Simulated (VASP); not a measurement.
Runs of VASP 6.6.1 on Co. The structure is that of space group Im-3m (No. 229), or close to it. The cells are those of the table. 

```csv
task,cell,k mesh for the DOS,occupations for the DOS,gap on the mesh (eV),pressure (GPa)
single point,"a = 2.125 Å, angles 109.5°, 1 atom",-,-,none,192.6
single point,"a = 2.018 Å, angles 109.5°, 1 atom",-,-,none,393.4
single point,"a = 2.310 Å, angles 109.5°, 1 atom",-,-,none,30.8
single point,"a = 2.221 Å, angles 109.5°, 1 atom",-,-,none,(a)
```

Alike in all rows: level PBE; potentials or basis VASP PAW PBE potentials, release 64 (Co); no spin polarisation; k mesh 21 × 21 × 21; cutoff (eV) 520; smearing fermi-dirac 0.05 eV.

**Question.** Estimate the missing entries.

**Answer.** (a) 87.8.

Caveats: the run has no spin polarisation.

A gap of «none» marks levels without a gap at the run's occupations.

Cost: 4 timed runs behind this (PBE single point) took 20 to 27 s of wall time each, on one MPI rank of AMD EPYC 7R43 (Zen 3). Launch command: `mpirun -np 1 vasp_std > vasp.out`. The hosts were shared with other jobs.
